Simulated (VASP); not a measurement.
Input of a VASP 6.6.1 run:

The input INCAR:

```
PREC = Accurate
ENCUT = 500
EDIFF = 1E-6
ISMEAR = 0
SIGMA = 0.1
LREAL = False
LASPH = True
NELM = 200
ALGO = Normal
ISIF = 2
LWAVE = False
LCHARG = True
LMAXMIX = 4
LDAU = True
LDAUTYPE = 2
LDAUL = 2 -1
LDAUU = 8 0
LDAUJ = 0 0
LDAUPRINT = 1
GGA = PE
LELF = True
LVHAR = True
NBANDS = 20
GGA_COMPAT = False
```

Contents of KPOINTS:

```
Automatic mesh
0
Gamma
  12 12 6
```

File POSCAR:

```
Hf2H3
1.0
    3.1772649256      0.0000000000      0.0000000000
   -1.5886324628      2.7515921401      0.0000000000
    0.0000000000      0.0000000000      6.6083381110
Hf H
2 3
Direct
    0.0000000000      0.0000000000      0.2283987692
    0.0000000000      0.0000000000      0.7716012308
    0.3333333333      0.6666666667      0.0000000000
    0.6666666667      0.3333333333      0.0000000000
    0.0000000000      0.0000000000      0.5000000000
```

Potentials or basis: VASP PAW PBE potentials, release 64 (Hf_pv, H).

The run is started by

```console
$ cat potpaw_PBE.64/Hf_pv/POTCAR potpaw_PBE.64/H/POTCAR > POTCAR
$ mpirun -np 1 vasp_std > vasp.out
```

Question: Estimate the band gap on the k mesh.

Answer: Zero (an odd number of electrons rules out a gap without spin polarisation).

Question: Estimate the pressure.

Answer: 18.4 GPa.

Question: Estimate the largest force.

Answer: 0.379 eV/Å.

Forces on the atoms (eV/Å):
```
Hf   0.000  0.000  0.379
Hf   0.000  0.000 -0.379
H    0.000  0.000  0.000
H    0.000  0.000  0.000
H    0.000  0.000  0.000
```

Caveat: the cell stands under pressure; spin-orbit coupling is left out, which moves the levels of the heavy elements; an odd number of electrons without spin polarisation forces a metal; a magnetic or distorted state may lie lower; U without spin polarisation on a metal has little footing; the U is typed as a test and isn't derived for this compound.

Run time: the PBE+U single point behind this (5 atoms in its input) took 65 s of wall time on one MPI rank of Intel Xeon (Emerald Rapids). The host was shared with other jobs, which can slow a run.
